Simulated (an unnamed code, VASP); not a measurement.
**One calculation of BiIr, two programs**

```
Ir Bi
1.0
     0.00000    2.81287    2.81287
     2.81287    0.00000    2.81287
     2.81287    2.81287    0.00000
Ir Bi
1 1
Cartesian
  2.8129 2.8129 2.8129
  0.0000 0.0000 0.0000
```

Alike in both runs: task single point; functional PBE; k mesh 10 × 10 × 10; occupations gaussian, width 0.05 eV; non-collinear spin, spin-orbit coupling.

|  | VASP | unnamed code |
| --- | --- | --- |
| version | VASP 6.6.1 | unnamed code |
| potentials or method | VASP PAW PBE potentials, release 64 (Ir, Bi_d) | plane waves, PAW |
| plane-wave cutoff (eV) | 520 | 420 |
| valence electrons in the cell | 24 | 32 |

|  | VASP | unnamed code | unnamed code less VASP |
| --- | --- | --- | --- |
| pressure (GPa) | 1.4 | 1.2 | -0.23 |

The functional is the same, so the differences come from potentials, cutoffs and numerics. VASP's potentials hold 24 valence electrons a cell and the unnamed code's 32, so a difference there can come from the potentials and not from the codes.

Time and hardware:

- unnamed code: 11 s of wall time on 2 threads of an Arm Neoverse V2, started by `dft run input.yaml --threads 2 --pin off --max-ram 2662MiB --backend cpu --events-out ev --progress --plain --runs-dir out`.

Each run was timed once on a shared host, so it is rough. A time includes anything else that the run computed. The unnamed code was a development build.
